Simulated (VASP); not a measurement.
# NbI (Fm-3m) in VASP: notebook, part 3 of 3

VASP 6.6.1. Earlier steps stand in the parts before.

## Step 6: Relaxation of cell and atoms, PBE

This run uses another cell than the first one, of 29.88 Å³/atom.

INCAR

```
SYSTEM = NbI
PREC = Accurate
ENCUT = 500
EDIFF = 1E-7
ISMEAR = -1
SIGMA = 0.0149
LREAL = .False.
LASPH = .True.
NELM = 120
ALGO = Normal
ISIF = 3
LWAVE = .False.
LCHARG = .False.
GGA = PE
IBRION = 2
NSW = 60
EDIFFG = -0.01
GGA_COMPAT = .False.
NELMIN = 4
```

KPOINTS

```
regular mesh
0
Gamma
  5 5 5
  0 0 0
```

POSCAR

```
NbI
1.0
    0.0000000000      3.1029240000      3.1029240000
    3.1029240000      0.0000000000      3.1029240000
    3.1029240000      3.1029240000      0.0000000000
Nb I
1 1
Direct
    0.0000000000      0.0000000000      0.0000000000
    0.5000000000      0.5000000000      0.5000000000
```

Potentials or basis: VASP PAW PBE potentials, release 64 (Nb_sv, I).

Launch:

```
$ cat potpaw_PBE.64/Nb_sv/POTCAR potpaw_PBE.64/I/POTCAR > POTCAR
$ mpirun -np 1 vasp_std > vasp.out
```

OUTCAR:

```text
SYSTEM = NbI
   PREC = Accurate
   ENCUT = 500
   EDIFF = 1E-7
   ISMEAR = -1
   LREAL = .False.
   LASPH = .True.
   NELM = 120
   ISIF = 3
   GGA = PE
   IBRION = 2
   NSW = 60
   EDIFFG = -0.01
   NELMIN = 4

 ion  position               nearest neighbor table
   1  0.000  0.000  0.000-   2 3.10   2 3.10   2 3.10   2 3.10   2 3.10   2 3.10
   2  0.500  0.500  0.500-   1 3.10   1 3.10   1 3.10   1 3.10   1 3.10   1 3.10

  LATTYP: Found a face centered cubic cell.
 ALAT       =     6.2058480000

  Lattice vectors:

 A1 = (   0.0000000000,   3.1029240000,   3.1029240000)
 A2 = (   3.1029240000,   0.0000000000,   3.1029240000)
 A3 = (   3.1029240000,   3.1029240000,   0.0000000000)

Analysis of symmetry for initial positions (statically):
=====================================================================
 Subroutine PRICEL returns:
 Original cell was already a primitive cell.

 Routine SETGRP: Setting up the symmetry group for a
 face centered cubic supercell.

 Subroutine GETGRP returns: Found 48 space group operations
 (whereof 48 operations were pure point group operations)
 out of a pool of 48 trial point group operations.

The static configuration has the point symmetry O_h .

Analysis of symmetry for dynamics (positions and initial velocities):
=====================================================================
 Subroutine PRICEL returns:
 Original cell was already a primitive cell.

 Routine SETGRP: Setting up the symmetry group for a
 face centered cubic supercell.

 Subroutine GETGRP returns: Found 48 space group operations
 (whereof 48 operations were pure point group operations)
 out of a pool of 48 trial point group operations.

The dynamic configuration has the point symmetry O_h .

 Subroutine INISYM returns: Found 48 space group operations
 (whereof 48 operations are pure point group operations),
 and found     1 'primitive' translations

----------------------------------------------------------------------------------------

                                     Primitive cell

  volume of cell :      59.7508

  direct lattice vectors                    reciprocal lattice vectors
     0.000000000  3.102924000  3.102924000    -0.161138333  0.161138333  0.161138333
     3.102924000  0.000000000  3.102924000     0.161138333 -0.161138333  0.161138333
     3.102924000  3.102924000  0.000000000     0.161138333  0.161138333 -0.161138333

  length of vectors
     4.388197204  4.388197204  4.388197204     0.279099779  0.279099779  0.279099779

  position of ions in fractional coordinates (direct lattice)
     0.000000000  0.000000000  0.000000000
     0.500000000  0.500000000  0.500000000

  ion indices of the primitive-cell ions
   primitive index   ion index
                 1           1
                 2           2

----------------------------------------------------------------------------------------

 KPOINTS: regular mesh

Automatic generation of k-mesh.
 Grid dimensions read from file:
 generate k-points for:    5    5    5

 Generating k-lattice:

  Cartesian coordinates                     Fractional coordinates (reciprocal lattice)
    -0.032227667  0.032227667  0.032227667     0.200000000  0.000000000  0.000000000
     0.032227667 -0.032227667  0.032227667     0.000000000  0.200000000  0.000000000
     0.032227667  0.032227667 -0.032227667     0.000000000  0.000000000  0.200000000

  Length of vectors
     0.055819956  0.055819956  0.055819956

  Shift w.r.t. Gamma in fractional coordinates (k-lattice)
     0.000000000  0.000000000  0.000000000

 Subroutine IBZKPT returns following result:
 ===========================================

 Found     10 irreducible k-points:

 Following reciprocal coordinates:
            Coordinates               Weight
  0.000000  0.000000  0.000000      1.000000
  0.200000  0.000000  0.000000      8.000000
  0.400000  0.000000  0.000000      8.000000
  0.200000  0.200000  0.000000      6.000000
  0.400000  0.200000  0.000000     24.000000
 -0.400000  0.200000  0.000000     24.000000
 -0.200000  0.200000  0.000000     12.000000
  0.400000  0.400000  0.000000      6.000000
 -0.400000  0.400000  0.000000     12.000000
 -0.400000  0.400000  0.200000     24.000000
   k-points           NKPTS =     10   k-points in BZ     NKDIM =     10   number of bands    NBANDS=     14
   number of dos      NEDOS =    301   number of ions     NIONS =      2
   total plane-waves  NPLWV =  32768
   dimension x,y,z NGX =    32 NGY =   32 NGZ =   32
   dimension x,y,z NGXF=    64 NGYF=   64 NGZF=   64
   ions per type =               1   1
   NGX,Y,Z   is equivalent  to a cutoff of  12.12, 12.12, 12.12 a.u.
   NGXF,Y,Z  is equivalent  to a cutoff of  24.25, 24.25, 24.25 a.u.
 SYSTEM =  NbI
   PREC   = accura    normal or accurate (medium, high low for compatibility)
   ISTART =      0    job   : 0-new  1-cont  2-samecut
   ICHARG =      2    charge: 1-file 2-atom 10-const
   ISPIN  =      1    spin polarized calculation?
   LNONCOLLINEAR =      F non collinear calculations
   LSORBIT =      F    spin-orbit coupling
   LASPH  =      T    aspherical Exc in radial PAW
   ENCUT  =  500.0 eV  36.75 Ry    6.06 a.u.   8.00  8.00  8.00*2*pi/ulx,y,z
   NELM   =    120;   NELMIN=  4; NELMDL= -5     # of ELM steps
   EDIFF  = 0.1E-06   stopping-criterion for ELM
   LREAL  =      F    real-space projection
   EDIFFG = -.1E-01   stopping-criterion for IOM
   NSW    =     60    number of steps for IOM
   IBRION =      2    ionic relax: 0-MD 1-quasi-New 2-CG
   NFREE  =      1    steps in history (QN), initial steepest desc. (CG)
   ISIF   =      3    stress and relaxation
   ISYM   =      2    0-nonsym 1-usesym 2-fastsym
   POTIM  = 0.5000    time-step for ionic-motion
   TEBEG  =    0.0;   TEEND  =   0.0 temperature during run
   PSTRESS=    0.0 pullay stress
   NELECT =      20.0000    total number of electrons
   NUPDOWN=      -1.0000    fix difference up-down
   EMIN   =  10.00;   EMAX   =-10.00  energy-range for DOS
   EFERMI =   0.00;   METHOD = LEGACY
   ISMEAR =    -1;   SIGMA  =   0.01  broadening in eV -4-tet -1-fermi 0-gaus
   EFERMI_NEDOS =   21; number of points for ismear=-14 and -15
   IALGO  =     38    algorithm
   IMIX   =      4    mixing-type and parameters
     AMIX     =   0.40;   BMIX     =  1.00
     AMIX_MAG =   1.60;   BMIX_MAG =  1.00
  volume/ion in A,a.u.               =      29.88       201.61
  Fermi-wavevector in a.u.,A,eV,Ry     =   1.136677  2.148008 17.579194  1.292034
  Thomas-Fermi vector in A             =   2.273382
   LORBIT       =      0    0 simple, 1 ext, 2 COOP (PROOUT), +10 PAW based schemes
   GGA     = PE    functional components
   LHFCALC =     F    Hartree Fock is set to
   AEXX    =    0.0000 exact exchange contribution
   IVDW    =     0    specifies the selected vdW correction
   LEPSILON=     F    determine dielectric tensor
   LRPA    =     F    only Hartree local field effects (RPA)
 conjugate gradient relaxation of ions
 non-spin polarized calculation
  energy-cutoff  :      500.00
  volume of cell :       59.75
 maximum number of plane-waves:      1531
   NGX = 17   NGY = 17   NGZ = 17

--------------------------------------- Ionic step        1  -------------------------------------------

 number of electron      20.0000001 magnetization

 Free energy of the ion-electron system (eV)
  ---------------------------------------------------
  ext. energy  EPLUGINS =         0.00000000
  ---------------------------------------------------
  free energy    TOTEN  =        -8.72742733 eV

  energy without entropy =       -8.71709017  energy(sigma->0) =       -8.72225875

 E-fermi :   7.7474     XC(G=0):  -9.8186

 val. band max:        7.7457266099   @ k =   0.4000   0.2000   0.0000
 cond. band min:       7.7892984150   @ k =  -0.4000   0.4000   0.2000
 fundamental gap:      0.0435718051
 Fermi energy:         7.7474455831

 k-point     1 :       0.0000    0.0000    0.0000
  band No.  band energies     occupation
      1     -47.8875      2.00000
      2     -23.9659      2.00000
      3     -23.9659      2.00000
      4     -23.9659      2.00000
      5      -7.5370      2.00000
      6       3.9113      2.00000
      7       3.9113      2.00000
      8       3.9113      2.00000
      9       6.7219      2.00000
     10       6.7219      2.00000
     11       6.7219      2.00000
     12       6.8846      2.00000
     13       6.8846      2.00000
     14       7.4217      2.00000
[... 328 lines left out ...]
  energy  without entropy=       -9.1924397957  energy(sigma->0) =       -9.19501442

--------------------------------------- Ionic step        6  -------------------------------------------

 number of electron      19.9999999 magnetization

 Free energy of the ion-electron system (eV)
  ---------------------------------------------------
  ext. energy  EPLUGINS =         0.00000000
  ---------------------------------------------------
  free energy    TOTEN  =        -9.19762020 eV

  energy without entropy =       -9.19247341  energy(sigma->0) =       -9.19504680

 E-fermi :  10.4894     XC(G=0): -10.8702

 val. band max:       10.4640069829   @ k =   0.4000   0.2000   0.0000
 cond. band min:      10.5677224371   @ k =  -0.4000   0.2000   0.0000
 fundamental gap:      0.1037154542
 Fermi energy:        10.4893608907

 k-point     1 :       0.0000    0.0000    0.0000
  band No.  band energies     occupation
      1     -44.9085      2.00000
      2     -21.0372      2.00000
      3     -21.0372      2.00000
      4     -21.0372      2.00000
      5      -5.7597      2.00000
      6       6.5943      2.00000
      7       6.5943      2.00000
      8       6.5943      2.00000
      9       8.9685      2.00000
     10       8.9685      2.00000
     11       8.9685      2.00000
     12       9.2771      2.00000
     13       9.2771      2.00000
     14      11.3744      0.00000
[... 180 lines left out ...]
  FREE ENERGIE OF THE ION-ELECTRON SYSTEM (eV)
  ---------------------------------------------------
  free  energy   TOTEN  =        -9.1976202008 eV

  energy  without entropy=       -9.1924734068  energy(sigma->0) =       -9.19504680

 reached required accuracy - stopping structural energy minimisation
```

Wall time 58 s (1 thread of Intel Xeon (Emerald Rapids), shared host); peak memory 0.19 GiB.

Results:

* Free energy: -9.1976 eV
* Relaxed volume: 23.87 Å³/atom
* Relaxed cell: a = 4.072 Å, b = 4.072 Å, c = 4.072 Å, α = 60.00°, β = 60.00°, γ = 60.00°
* Space group after relaxing (to 0.1 Å): Fm-3m (No. 225)
* Energy gained by relaxing: 235.1 meV/atom
* Ionic steps: 6
* Pressure after relaxing: 0.0 GPa
* Band gap on the k mesh: zero (bands 10 and 11 overlap by 2.01 eV)

Step by step:
| step | energy change (eV) | largest force (eV/Å) | pressure (GPa) | volume (Å³) |
| --- | --- | --- | --- | --- |
| 1 | 0.0000 | 0.0000 | -10.03 | 59.75 |
| 2 | -0.4226 | 0.0000 | 5.88 | 44.99 |
| 3 | -0.4701 | 0.0000 | -0.22 | 47.87 |
| 4 | -0.4701 | 0.0000 | 0.17 | 47.65 |
| 5 | -0.4702 | 0.0000 | -0.13 | 47.82 |
| 6 | -0.4702 | 0.0000 | 0.00 | 47.74 |

Final structure:
```
Nb I
1.0
     0.00000    2.87930    2.87930
     2.87930    0.00000    2.87930
     2.87930    2.87930    0.00000
Nb I
1 1
Direct
  0.00000 0.00000 0.00000
  0.50000 0.50000 0.50000
```

Caveat: the volume moved by over 15 % at a fixed basis, so the end points are rough; spin-orbit coupling is left out, which moves the levels of the heavy elements.

## Step 7: Relaxation of cell and atoms, PBE

This run uses another cell than the first one, of 29.88 Å³/atom.

INCAR, as its differences from that of step 6:

```diff
@@ -4,4 +4,4 @@
 EDIFF = 1E-7
-ISMEAR = -1
-SIGMA = 0.0149
+ISMEAR = 1
+SIGMA = 0.005
 LREAL = .False.
```

KPOINTS is that of step 6.

POSCAR is that of step 6.

Launch:

```
$ cat potpaw_PBE.64/Nb_sv/POTCAR potpaw_PBE.64/I/POTCAR > POTCAR
$ mpirun -np 1 vasp_std > vasp.out
```

It took 58 s on 1 thread of Intel Xeon (Emerald Rapids), shared host; peak memory 0.19 GiB.

The run converged. Its results:

* Free energy: -9.1931 eV
* Relaxed volume: 23.87 Å³/atom
* Relaxed cell: a = 4.072 Å, b = 4.072 Å, c = 4.072 Å, α = 60.00°, β = 60.00°, γ = 60.00°
* Space group after relaxing (to 0.1 Å): Fm-3m (No. 225)
* Energy gained by relaxing: 235.7 meV/atom
* Ionic steps: 6
* Pressure after relaxing: 0.0 GPa
* Band gap on the k mesh: zero (bands 10 and 11 overlap by 2.01 eV)

The path:
```csv
step,energy change (eV),largest force (eV/Å),pressure (GPa),volume (Å³)
1,0.0000,0.0000,-10.07,59.75
2,-0.4223,0.0000,5.97,44.94
3,-0.4714,0.0000,-0.20,47.86
4,-0.4714,0.0000,0.19,47.64
5,-0.4714,0.0000,-0.13,47.83
6,-0.4715,0.0000,0.00,47.75
```

Final structure:
```
Nb I
1.0
     0.00000    2.87947    2.87947
     2.87947    0.00000    2.87947
     2.87947    2.87947    0.00000
Nb I
1 1
Direct
  0.00000 0.00000 0.00000
  0.50000 0.50000 0.50000
```

Levels at points of the mesh, in eV from the Fermi level:
```tsv
k point	band 8	band 9	band 10	band 11	band 12	band 13
(0.00, 0.00, 0.00)	-3.87	-1.50	-1.50	-1.50	-1.19	-1.19
```

Caveat: the volume moved by over 15 % at a fixed basis, so the end points are rough; spin-orbit coupling is left out, which moves the levels of the heavy elements.

## Step 8: Summary

```csv
task,cell,smearing,gap on the mesh (eV),pressure (GPa),relaxed volume (Å³/atom)
single point,"a = 4.075 Å, angles 60.0°, 2 atoms",fermi-dirac 0.0149 eV,none,-0.2,-
relaxation of cell and atoms,"relaxed from a = 4.388 Å, angles 60.0°, 2 atoms",fermi-dirac 0.0149 eV,none,0.0,23.87
single point,"a = 4.075 Å, angles 60.0°, 2 atoms",methfessel-paxton 0.005 eV,none,-0.2,-
relaxation of cell and atoms,"relaxed from a = 4.388 Å, angles 60.0°, 2 atoms",methfessel-paxton 0.005 eV,none,0.0,23.87
```

Alike in all rows: level PBE; potentials or basis VASP PAW PBE potentials, release 64 (Nb_sv, I); no spin polarisation; k mesh 5 × 5 × 5; cutoff (eV) 500.

Caveats: some runs use coarse meshes; spin-orbit coupling is left out, which moves the levels of the heavy elements; the volume moved by over 15 % at a fixed basis, so the end points are rough (at least some runs).

Absolute energies hang on the potentials; compare differences alone.

The gap in the log of VASP goes by the Fermi energy; the results here count the filled bands.